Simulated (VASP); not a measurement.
Here is a VASP 6.6.1 calculation.

The input INCAR:

```
SYSTEM = La36HO54
ALGO = Normal ; EDIFF = 1E-7
ENCUT = 520 ; GGA = PE
ISIF = 2 ; ISMEAR = -1
LASPH = .True. ; LCHARG = .False.
LREAL = Auto ; LWAVE = .False.
NBANDS = 412 ; NELECT = 722.0
NELM = 100 ; PREC = Accurate
SIGMA = 0.01
```

File KPOINTS:

```
k-points
0
Gamma
  1 1 1
  0 0 0
```

POSCAR

```
La36HO54
1.0
   11.8217180600     -0.0000000900      0.0000000000
   -5.9108589500     10.2379082000      0.0000000000
    0.0000000000      0.0000000000     12.3757188400
La O H
36 54 1
Direct
    0.2273582460      0.1161188396      0.3726031643
    0.1155614661      0.2264774176      0.1270815070
    0.2210276976      0.1125755376      0.8789200967
    0.1130660830      0.2205888123      0.6210632368
    0.2218157114      0.4410400964      0.3743156305
    0.1111047706      0.5580610705      0.1232793036
    0.2228005952      0.4440872033      0.8735714781
    0.1132195654      0.5580364561      0.6221830909
    0.2223717709      0.7784172181      0.3775223937
    0.1127449271      0.8877616240      0.1234410720
    0.2222328895      0.7782128795      0.8769661900
    0.1119492248      0.8923542614      0.6257491060
    0.5583735892      0.1110368474      0.3766889875
    0.4421783751      0.2209799107      0.1250667553
    0.5580316838      0.1126406906      0.8776250608
    0.4442035926      0.2223368285      0.6259211364
    0.5490891118      0.4372509464      0.3756639966
    0.4373828728      0.5478650453      0.1228958107
    0.5573077966      0.4476751462      0.8786961097
    0.4480311755      0.5569762816      0.6198719524
    0.5596703695      0.7876410779      0.3812210071
    0.4462880262      0.8874888173      0.1242975071
    0.5584816053      0.7782564460      0.8749545089
    0.4402919997      0.8879663562      0.6251584332
    0.8878257733      0.1122968733      0.3766640193
    0.7787777770      0.2220131325      0.1224938947
    0.8926047129      0.1113046785      0.8744338119
    0.7785786576      0.2216324884      0.6232379791
    0.8884614479      0.4459351452      0.3758107355
    0.7872925630      0.5591115840      0.1195901441
    0.8882149302      0.4400092277      0.8747952454
    0.7789668024      0.5584551999      0.6247184588
    0.8888364835      0.7753239163      0.3757937668
    0.7749566406      0.8877756952      0.1245770868
    0.8884094363      0.7812053912      0.8781956136
    0.7819854075      0.8877019497      0.6221524664
    0.2197806565      0.1063283630      0.1735334349
    0.1057941775      0.2187698860      0.3257136860
   -0.0014960139      0.0043635867     -0.0048751916
    0.2235756833      0.1106126367      0.6833018033
    0.1112005148      0.2233963194      0.8171390390
    0.0044763079     -0.0019356493      0.5050970437
    0.2191446471      0.4516391366      0.1804883441
    0.1105986546      0.5566964363      0.3243370387
    0.0016069995      0.3325475218     -0.0021378960
    0.2267882219      0.4463521191      0.6698114354
    0.1128396608      0.5558971519      0.8216317073
    0.0007061275      0.3351749140      0.4973401610
    0.2243623326      0.7787895598      0.1765918431
    0.1117661315      0.8899146029      0.3218405372
    0.0030886419      0.6660504145      0.0030510551
    0.2187988801      0.7795130474      0.6817943353
    0.1126725274      0.8911378020      0.8288124619
   -0.0052081288      0.6652572837      0.4976671723
    0.5571561923      0.1098868078      0.1753930441
    0.4518462514      0.2188128665      0.3184657838
    0.3359948018      0.0003760563      0.0025250250
    0.5564419158      0.1126889427      0.6785255959
    0.4465428794      0.2262336207      0.8299216500
    0.3335689693      0.0019134797      0.5022324828
    0.5661693791      0.4493314416      0.1374071294
    0.4501777095      0.5662605024      0.3706393996
    0.3176224904      0.3351021480     -0.0019675625
    0.5558317618      0.4461979890      0.6785067687
    0.4463192162      0.5554302626      0.8211249893
    0.3337666242      0.3149310354      0.5026519332
    0.5512829561      0.7680160728      0.1844065003
    0.4444727370      0.8902084158      0.3217662789
    0.3362940588      0.6629407978      0.0015467384
    0.5556341289      0.7765800293      0.6706719106
    0.4439483645      0.8880926516      0.8233704346
    0.3221889087      0.6825276114      0.5075932220
    0.8896171393      0.1108598610      0.1780097810
    0.7790935297      0.2240376672      0.3231748436
    0.6651583806     -0.0067895647      0.0026232012
    0.8913936282      0.1121607127      0.6716670852
    0.7796789931      0.2184160110      0.8187692473
    0.6664101499      0.0030658665      0.4968503308
    0.8903858663      0.4440112171      0.1781683980
    0.7702519902      0.5519530903      0.3163651381
    0.6812828945      0.3225479265     -0.0069229918
    0.8884299419      0.4433686053      0.6765144803
    0.7771261646      0.5552186989      0.8288650649
    0.6626685236      0.3355553686      0.4978998052
    0.8898925354      0.7793873440      0.1744182320
    0.7795676197      0.8894649075      0.3255376154
    0.6726827164      0.6873551631     -0.0086479825
    0.8932965290      0.7789946857      0.6838330047
    0.7792606331      0.8922365674      0.8168028969
    0.6907359163      0.6741002095      0.5095362202
    0.3600233430      0.3624348802      0.2529217931
```

Potentials or basis: VASP PAW PBE potentials, release 64 (La, O, H).

Run with:

```sh
$ cat potpaw_PBE.64/La/POTCAR potpaw_PBE.64/O/POTCAR potpaw_PBE.64/H/POTCAR > POTCAR
$ mpirun -np 1 vasp_gam > vasp.out
```

Task: What does it give for the largest force?

Result: 0.284 eV/Å.

Forces in eV/Å, atoms in the order of the input:
```
La   0.004  0.016 -0.027
La   0.008  0.012  0.020
La  -0.003  0.005 -0.017
La   0.009  0.003  0.020
La   0.007 -0.008 -0.018
La  -0.001  0.010  0.013
La   0.015  0.013 -0.001
La   0.011  0.000  0.012
La   0.008  0.003 -0.023
La  -0.006  0.000  0.014
La  -0.016  0.004 -0.015
La   0.007 -0.001 -0.003
La   0.009  0.002 -0.013
La  -0.005  0.006  0.007
La  -0.010  0.004 -0.014
La   0.003  0.017 -0.003
La  -0.018 -0.006 -0.131
La   0.004 -0.019  0.091
La   0.004  0.013 -0.036
La   0.003  0.010  0.017
La   0.002  0.007 -0.029
La  -0.004  0.007  0.006
La   0.000 -0.008 -0.001
La   0.008 -0.005  0.015
La   0.001 -0.004 -0.014
La   0.000  0.006  0.021
La   0.000  0.006  0.004
La   0.008 -0.006  0.020
La   0.006 -0.001 -0.010
La   0.000  0.000  0.017
La  -0.002  0.010 -0.015
La  -0.006 -0.004 -0.001
La   0.004  0.003 -0.012
La  -0.002  0.010  0.011
La  -0.004  0.002 -0.019
La   0.005 -0.004  0.019
O   -0.008 -0.011 -0.006
O   -0.011 -0.015  0.002
O    0.009 -0.008 -0.005
O    0.000  0.012 -0.018
O    0.015  0.009  0.024
O   -0.009  0.001  0.007
O   -0.017 -0.007  0.000
O    0.000  0.005  0.013
O   -0.007  0.006 -0.003
O    0.005  0.004 -0.004
O    0.003 -0.002 -0.004
O   -0.003 -0.008  0.019
O    0.005 -0.002 -0.005
O   -0.001  0.001  0.004
O    0.000  0.009 -0.019
O    0.005  0.005 -0.013
O    0.010 -0.005 -0.007
O    0.004  0.011  0.013
O    0.005  0.004 -0.015
O   -0.001 -0.024  0.011
O   -0.004 -0.005 -0.024
O   -0.001  0.002  0.004
O    0.002  0.003 -0.002
O    0.006 -0.002  0.008
O   -0.007  0.020  0.283
O    0.016 -0.001 -0.216
O    0.062  0.032  0.019
O    0.005 -0.001  0.030
O   -0.007  0.007 -0.034
O   -0.008  0.050 -0.011
O    0.008  0.032 -0.024
O    0.001 -0.005 -0.002
O    0.005 -0.009 -0.019
O   -0.002 -0.007  0.009
O    0.012  0.006  0.006
O    0.053 -0.020  0.005
O   -0.001  0.001 -0.011
O   -0.004  0.003  0.000
O    0.005  0.008 -0.010
O   -0.011  0.009  0.016
O   -0.004  0.006  0.025
O    0.007  0.006  0.015
O    0.000 -0.001 -0.002
O    0.036  0.029  0.031
O   -0.059  0.041  0.007
O   -0.001  0.010 -0.005
O   -0.004 -0.004 -0.017
O   -0.006 -0.005  0.014
O    0.002  0.005 -0.004
O    0.002  0.003 -0.004
O    0.018 -0.065 -0.011
O   -0.008 -0.004 -0.015
O    0.002 -0.015  0.023
O   -0.058 -0.006  0.013
H   -0.112 -0.209  0.003
```

Caveat: the k points lie up to 0.61 Å⁻¹ apart; the cell carries a net charge on a neutralising background, which shifts energy and pressure.

The PBE single point behind this (91 atoms in its input) needed 64 min of wall time on one MPI rank of virtual AMD Turin. The host was shared, so the time is rough.
